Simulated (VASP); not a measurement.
BeSe: single point with HSE06

Crystal: BeSe.

```
Be Se
1.0
     0.00000    2.58104    2.58104
     2.58104    0.00000    2.58104
     2.58104    2.58104    0.00000
Be Se
1 1
Direct
  0.00000 0.00000 0.00000
  0.25000 0.25000 0.25000
```

| Quantity | Value |
| --- | --- |
| Program | VASP 6.6.1 |
| Task | single point |
| Functional | HSE06 |
| Potentials or basis | VASP PAW PBE potentials, release 64 (Be, Se) |
| Cutoff | 520 eV |
| k mesh | 6 × 6 × 6 |
| Occupations | gaussian, width 0.01 eV |
| Spin | non-collinear spin, zero start, spin-orbit coupling |
| Starting moments | [[0.0, 0.0, 0.0], [0.0, 0.0, 0.0]] μB |
| Dipole correction | no |
| Grid for exact exchange (PRECFOCK) | Normal |
| Further INCAR settings | ALGO = Normal; EDIFF = 1e-06; NBANDS = 20 |
| Share of exact exchange | 0.25 |
| Screening parameter | 0.2079 1/Å |

```yaml
Pressure: -0.8 GPa
Net_moment: 0.00 μB per cell
Valence_electrons_inside_the_program's_atomic_spheres: Be 0.96; Se 4.04
```

Moments on the atoms (μB; x, y, z):
```
Be  0.00 0.00 0.00
Se  0.00 0.00 0.00
```

Wall time 92 min on 1 thread of Oxide Virtual Turin-like Processor (shared host), peak memory 0.35 GiB.

Caveat: the PAW data sets were made with another functional, which shifts forces and pressure a little.
